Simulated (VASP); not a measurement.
# GaSb (F-43m) in VASP: notebook

Runs on GaSb. Level: PBEsol. Tasks: single point, relaxation of cell and atoms.

All numbers are computed with VASP 6.6.1; they aren't measurements. Logs are shortened: lines on timing, memory, paths and dates and some standing lists are left out, and cuts for length are marked.

### Step 1. The cell of the first run

It takes space group F-43m (No. 216, cubic). The conventional cell has a = 6.113 Å, b = 6.113 Å, c = 6.113 Å, α = 90.00°, β = 90.00°, γ = 90.00°. Ga (site symmetry -43m) has 4 Sb at 2.65 Å within 3.5 Å. Sb (site symmetry -43m) has 4 Ga at 2.65 Å within 3.5 Å.

### Step 2. Single point, PBEsol

File INCAR:

```
SYSTEM = GaSb
  PREC = Accurate
  ENCUT = 500
  EDIFF = 1E-6
  ISMEAR = -1
  SIGMA = 0.15
  LREAL = .FALSE.
  LASPH = .TRUE.
  NELM = 120
  ALGO = Normal
  ISIF = 2
  LWAVE = .FALSE.
  LCHARG = .TRUE.
  GGA = PS
  LELF = .TRUE.
  LVHAR = .TRUE.
  NBANDS = 16
  GGA_COMPAT = .FALSE.
```

File KPOINTS:

```
regular mesh
0
G
  12 12 12
  0 0 0
```

File POSCAR:

```
GaSb
1.0
    0.0000000000      3.0564647018      3.0564647018
    3.0564647018      0.0000000000      3.0564647018
    3.0564647018      3.0564647018      0.0000000000
Ga Sb
1 1
Direct
    0.0000000000      0.0000000000      0.0000000000
    0.2500000000      0.2500000000      0.2500000000
```

Potentials or basis: VASP PAW PBE potentials, release 64 (Ga_d, Sb).

Launch:

```console
cat potpaw_PBE.64/Ga_d/POTCAR potpaw_PBE.64/Sb/POTCAR > POTCAR
mpirun -np 1 vasp_std > vasp.out
```

OUTCAR:

```text
SYSTEM = GaSb
   PREC = Accurate
   ENCUT = 500
   EDIFF = 1E-6
   ISMEAR = -1
   LREAL = .FALSE.
   LASPH = .TRUE.
   NELM = 120
   ISIF = 2
   GGA = PS

 ion  position               nearest neighbor table
   1  0.000  0.000  0.000-   2 2.65   2 2.65   2 2.65   2 2.65
   2  0.250  0.250  0.250-   1 2.65   1 2.65   1 2.65   1 2.65

  LATTYP: Found a face centered cubic cell.
 ALAT       =     6.1129294036

  Lattice vectors:

 A1 = (   0.0000000000,   3.0564647018,   3.0564647018)
 A2 = (   3.0564647018,   0.0000000000,   3.0564647018)
 A3 = (   3.0564647018,   3.0564647018,   0.0000000000)

Analysis of symmetry for initial positions (statically):
=====================================================================
 Subroutine PRICEL returns:
 Original cell was already a primitive cell.

 Routine SETGRP: Setting up the symmetry group for a
 face centered cubic supercell.

 Subroutine GETGRP returns: Found 24 space group operations
 (whereof 24 operations were pure point group operations)
 out of a pool of 48 trial point group operations.

The static configuration has the point symmetry T_d .

Analysis of symmetry for dynamics (positions and initial velocities):
=====================================================================
 Subroutine PRICEL returns:
 Original cell was already a primitive cell.

 Routine SETGRP: Setting up the symmetry group for a
 face centered cubic supercell.

 Subroutine GETGRP returns: Found 24 space group operations
 (whereof 24 operations were pure point group operations)
 out of a pool of 48 trial point group operations.

The dynamic configuration has the point symmetry T_d .

 Subroutine INISYM returns: Found 24 space group operations
 (whereof 24 operations are pure point group operations),
 and found     1 'primitive' translations

----------------------------------------------------------------------------------------

                                     Primitive cell

  volume of cell :      57.1068

  direct lattice vectors                    reciprocal lattice vectors
     0.000000000  3.056464702  3.056464702    -0.163587690  0.163587690  0.163587690
     3.056464702  0.000000000  3.056464702     0.163587690 -0.163587690  0.163587690
     3.056464702  3.056464702  0.000000000     0.163587690  0.163587690 -0.163587690

  length of vectors
     4.322493834  4.322493834  4.322493834     0.283342190  0.283342190  0.283342190

  position of ions in fractional coordinates (direct lattice)
     0.000000000  0.000000000  0.000000000
     0.250000000  0.250000000  0.250000000

  ion indices of the primitive-cell ions
   primitive index   ion index
                 1           1
                 2           2

----------------------------------------------------------------------------------------

 KPOINTS: regular mesh

Automatic generation of k-mesh.
 Grid dimensions read from file:
 generate k-points for:   12   12   12

 Generating k-lattice:

  Cartesian coordinates                     Fractional coordinates (reciprocal lattice)
    -0.013632307  0.013632307  0.013632307     0.083333333  0.000000000  0.000000000
     0.013632307 -0.013632307  0.013632307     0.000000000  0.083333333  0.000000000
     0.013632307  0.013632307 -0.013632307     0.000000000  0.000000000  0.083333333

  Length of vectors
     0.023611849  0.023611849  0.023611849

  Shift w.r.t. Gamma in fractional coordinates (k-lattice)
     0.000000000  0.000000000  0.000000000

 Subroutine IBZKPT returns following result:
 ===========================================

 Found     72 irreducible k-points:

 Following reciprocal coordinates:
            Coordinates               Weight
  0.000000  0.000000  0.000000      1.000000
  0.083333  0.000000  0.000000      8.000000
  0.166667  0.000000  0.000000      8.000000
  0.250000  0.000000  0.000000      8.000000
  0.333333  0.000000  0.000000      8.000000
  0.416667  0.000000  0.000000      8.000000
[... 16 lines left out ...]
  0.500000  0.166667  0.000000     24.000000
 -0.416667  0.166667  0.000000     24.000000
 [... further k-points ...]
   k-points           NKPTS =     72   k-points in BZ     NKDIM =     72   number of bands    NBANDS=     16
   number of dos      NEDOS =    301   number of ions     NIONS =      2
   total plane-waves  NPLWV =  32768
   dimension x,y,z NGX =    32 NGY =   32 NGZ =   32
   dimension x,y,z NGXF=    64 NGYF=   64 NGZF=   64
   ions per type =               1   1
   NGX,Y,Z   is equivalent  to a cutoff of  12.31, 12.31, 12.31 a.u.
   NGXF,Y,Z  is equivalent  to a cutoff of  24.61, 24.61, 24.61 a.u.
 SYSTEM =  GaSb
   PREC   = accura    normal or accurate (medium, high low for compatibility)
   ISTART =      0    job   : 0-new  1-cont  2-samecut
   ICHARG =      2    charge: 1-file 2-atom 10-const
   ISPIN  =      1    spin polarized calculation?
   LNONCOLLINEAR =      F non collinear calculations
   LSORBIT =      F    spin-orbit coupling
   LASPH  =      T    aspherical Exc in radial PAW
   ENCUT  =  500.0 eV  36.75 Ry    6.06 a.u.   7.88  7.88  7.88*2*pi/ulx,y,z
   NELM   =    120;   NELMIN=  2; NELMDL= -5     # of ELM steps
   EDIFF  = 0.1E-05   stopping-criterion for ELM
   LREAL  =      F    real-space projection
   EDIFFG = 0.1E-04   stopping-criterion for IOM
   NSW    =      0    number of steps for IOM
   IBRION =     -1    ionic relax: 0-MD 1-quasi-New 2-CG
   NFREE  =      0    steps in history (QN), initial steepest desc. (CG)
   ISIF   =      2    stress and relaxation
   ISYM   =      2    0-nonsym 1-usesym 2-fastsym
   POTIM  = 0.5000    time-step for ionic-motion
   TEBEG  =    0.0;   TEEND  =   0.0 temperature during run
   PSTRESS=    0.0 pullay stress
   NELECT =      18.0000    total number of electrons
   NUPDOWN=      -1.0000    fix difference up-down
   EMIN   =  10.00;   EMAX   =-10.00  energy-range for DOS
   EFERMI =   0.00;   METHOD = LEGACY
   ISMEAR =    -1;   SIGMA  =   0.15  broadening in eV -4-tet -1-fermi 0-gaus
   EFERMI_NEDOS =   21; number of points for ismear=-14 and -15
   IALGO  =     38    algorithm
   IMIX   =      4    mixing-type and parameters
     AMIX     =   0.40;   BMIX     =  1.00
     AMIX_MAG =   1.60;   BMIX_MAG =  1.00
  volume/ion in A,a.u.               =      28.55       192.69
  Fermi-wavevector in a.u.,A,eV,Ry     =   1.114131  2.105402 16.888749  1.241288
  Thomas-Fermi vector in A             =   2.250723
   LORBIT       =      0    0 simple, 1 ext, 2 COOP (PROOUT), +10 PAW based schemes
   GGA     = PS    functional components
   LHFCALC =     F    Hartree Fock is set to
   AEXX    =    0.0000 exact exchange contribution
   IVDW    =     0    specifies the selected vdW correction
   LEPSILON=     F    determine dielectric tensor
   LRPA    =     F    only Hartree local field effects (RPA)
 non-spin polarized calculation
  energy-cutoff  :      500.00
  volume of cell :       57.11
 maximum number of plane-waves:      1464
   NGX = 15   NGY = 15   NGZ = 15

 number of electron      17.9999985 magnetization

 Free energy of the ion-electron system (eV)
  ---------------------------------------------------
  ext. energy  EPLUGINS =         0.00000000
  ---------------------------------------------------
  free energy    TOTEN  =        -8.15703295 eV

  energy without entropy =       -8.15042033  energy(sigma->0) =       -8.15372664

 E-fermi :   4.9480     XC(G=0):  -9.2787

 val. band max:        4.7629674756   @ k =   0.0000   0.0000   0.0000
 cond. band min:       5.1069457686   @ k =   0.5000   0.0000   0.0000
 fundamental gap:      0.3439782930
 Fermi energy:         4.9479882055

 k-point     1 :       0.0000    0.0000    0.0000
  band No.  band energies     occupation
      1     -10.2446      2.00000
      2     -10.2446      2.00000
      3     -10.2446      2.00000
      4     -10.1938      2.00000
      5     -10.1938      2.00000
      6      -6.7671      2.00000
[... 8 lines left out ...]
     15      13.3601      0.00000
     16      13.3601      0.00000

 k-point     2 :       0.0833    0.0000    0.0000
  band No.  band energies     occupation
      1     -10.2466      2.00000
      2     -10.2438      2.00000
      3     -10.2438      2.00000
      4     -10.1939      2.00000
      5     -10.1939      2.00000
      6      -6.6952      2.00000
[... 8 lines left out ...]
     15      12.8095      0.00000
     16      12.8095      0.00000

 k-point     3 :       0.1667    0.0000    0.0000
  band No.  band energies     occupation
      1     -10.2520      2.00000
      2     -10.2415      2.00000
      3     -10.2415      2.00000
      4     -10.1941      2.00000
      5     -10.1941      2.00000
      6      -6.4836      2.00000
[... 8 lines left out ...]
     15      12.3239      0.00000
     16      12.3239      0.00000

 k-point     4 :       0.2500    0.0000    0.0000
  band No.  band energies     occupation
      1     -10.2592      2.00000
      2     -10.2386      2.00000
      3     -10.2386      2.00000
      4     -10.1942      2.00000
      5     -10.1942      2.00000
      6      -6.1479      2.00000
[... 8 lines left out ...]
     15      12.3019      0.00000
     16      12.3019      0.00000
[... 324 lines left out ...]
 k-point    22 :       0.4167    0.1667    0.0000
  band No.  band energies     occupation
      1     -10.2739      2.00000
      2     -10.2322      2.00000
      3     -10.2306      2.00000
      4     -10.1977      2.00000
      5     -10.1923      2.00000
      6      -5.3477      2.00000
[... 8 lines left out ...]
     15      13.9199      0.00000
     16      14.6169      0.00000

 k-point    23 :       0.5000    0.1667    0.0000
  band No.  band energies     occupation
      1     -10.2765      2.00000
      2     -10.2314      2.00000
      3     -10.2298      2.00000
      4     -10.1967      2.00000
      5     -10.1929      2.00000
      6      -4.9955      2.00000
[... 8 lines left out ...]
     15      14.4605      0.00000
     16      14.6714      0.00000

 k-point    24 :      -0.4167    0.1667    0.0000
  band No.  band energies     occupation
      1     -10.2763      2.00000
      2     -10.2314      2.00000
      3     -10.2304      2.00000
      4     -10.1955      2.00000
      5     -10.1939      2.00000
      6      -4.9372      2.00000
[... 8 lines left out ...]
     15      13.4154      0.00000
     16      13.8067      0.00000

 [... further k-points ...]

------------------------ aborting loop because EDIFF is reached ----------------------------------------

  FORCE on cell =-STRESS in cart. coord.  units (eV):
  Direction    XX          YY          ZZ          XY          YZ          ZX
  --------------------------------------------------------------------------------------
  -------------------------------------------------------------------------------------
  Total        0.0302809      0.0302809      0.0302809      0.0000000      0.0000000      0.0000000
  in kB        0.8495555      0.8495555      0.8495555      0.0000000      0.0000000      0.0000000
  external PRESSURE =       0.8495555 kB  Pullay stress =       0.0000000 kB

 VOLUME and BASIS-vectors are now :
 -----------------------------------------------------------------------------
  energy-cutoff  :      500.00
  volume of cell :       57.11
      direct lattice vectors                 reciprocal lattice vectors
     0.000000000  3.056464702  3.056464702    -0.163587690  0.163587690  0.163587690
     3.056464702  0.000000000  3.056464702     0.163587690 -0.163587690  0.163587690
     3.056464702  3.056464702  0.000000000     0.163587690  0.163587690 -0.163587690

 POSITION                                       TOTAL-FORCE (eV/Angst)
 -----------------------------------------------------------------------------------
      0.00000      0.00000      0.00000         0.000000      0.000000      0.000000
      1.52823      1.52823      1.52823        -0.000000     -0.000000     -0.000000
 -----------------------------------------------------------------------------------
    total drift:                                0.000000      0.000000      0.000000

  FREE ENERGIE OF THE ION-ELECTRON SYSTEM (eV)
  ---------------------------------------------------
  free  energy   TOTEN  =        -8.1570329530 eV

  energy  without entropy=       -8.1504203309  energy(sigma->0) =       -8.15372664
```

Wall time 29 s (1 thread of Intel Xeon Platinum 8259CL at 2.50GHz (Skylake/Cascade Lake), shared host); peak memory 0.21 GiB.

What came out:

| Quantity | Value |
| --- | --- |
| Free energy | -8.1570 eV |
| Pressure | 0.1 GPa |
| Band gap on the k mesh | 0.01 eV |

Caveat: the smearing spreads over this small gap; semilocal functionals underestimate gaps, and a narrow one can read as zero; the PAW data sets were made with another functional, which shifts forces and pressure a little; spin-orbit coupling is left out, which moves the levels of the heavy elements. A k mesh can miss the band edges.

### Step 3. Relaxation of cell and atoms, PBEsol

File INCAR:

```
PREC = Accurate ; ENCUT = 500
EDIFF = 1E-7 ; ISMEAR = -1
SIGMA = 0.15 ; LREAL = False
LASPH = True ; NELM = 120
ALGO = Normal ; ISIF = 3
LWAVE = False ; LCHARG = False
GGA = PS ; IBRION = 2
NSW = 80 ; EDIFFG = -0.001
GGA_COMPAT = False ; NELMIN = 4
```

File KPOINTS:

```
Automatic mesh
0
Gamma
  12 12 12
```

File POSCAR:

```
GaSb
1.0
    0.0000000000      3.0556142681      3.0556142681
    3.0556142681      0.0000000000      3.0556142681
    3.0556142681      3.0556142681      0.0000000000
Ga Sb
1 1
Direct
    0.0000000000      0.0000000000      0.0000000000
    0.2500000000      0.2500000000      0.2500000000
```

Potentials or basis: VASP PAW PBE potentials, release 64 (Ga_d, Sb).

Launch:

```console
cat potpaw_PBE.64/Ga_d/POTCAR potpaw_PBE.64/Sb/POTCAR > POTCAR
mpirun -np 1 vasp_std > vasp.out
```

Run time: 51 s. Hardware: 1 thread of Intel Xeon Platinum 8259CL at 2.50GHz (Skylake/Cascade Lake), shared host; peak memory 0.22 GiB.

It converged, with:

```yaml
Free_energy: -8.1571 eV
Relaxed_volume: 28.60 Å³/atom
Relaxed_cell: a = 4.325 Å, b = 4.325 Å, c = 4.325 Å, α = 60.00°, β = 60.00°, γ = 60.00°
Space_group_after_relaxing_to_0.1_Å: F-43m (No. 216)
Energy_gained_by_relaxing: 0.0 meV/atom
Ionic_steps: 3
Pressure_after_relaxing: 0.0 GPa
Band_gap_on_the_k_mesh: zero (filled and empty bands touch)
```

Final structure:
```cif
data_structure
_symmetry_space_group_name_H-M 'P 1'
_symmetry_Int_Tables_number 1
_cell_length_a 4.3248
_cell_length_b 4.3248
_cell_length_c 4.3248
_cell_angle_alpha 60.000
_cell_angle_beta 60.000
_cell_angle_gamma 60.000
_cell_volume 57.20
loop_
_atom_site_label
_atom_site_type_symbol
_atom_site_fract_x
_atom_site_fract_y
_atom_site_fract_z
_atom_site_occupancy
Ga1 Ga 0.00000 0.00000 0.00000 1
Sb1 Sb 0.25000 0.25000 0.25000 1
```

Levels at points of the mesh, in eV from the Fermi level:
```
           k point  band 5  band 6  band 7  band 8  band 9  band 10  band 11  band 12  band 13
(0.00, 0.00, 0.00)  -15.14  -11.70   -0.20   -0.19   -0.19    -0.19     2.57     2.57     2.57
(0.50, 0.00, 0.00)  -15.14  -10.07   -6.59   -1.35   -1.35     0.16     3.53     3.53     6.13
(0.50, 0.50, 0.00)  -15.13   -9.24   -7.03   -2.78   -2.78     0.65     0.97     8.48     8.48
```

Caveat: semilocal functionals underestimate gaps, and a narrow one can read as zero; the PAW data sets were made with another functional, which shifts forces and pressure a little; spin-orbit coupling is left out, which moves the levels of the heavy elements.

The gap in the log of VASP goes by the Fermi energy; the results here count the filled bands.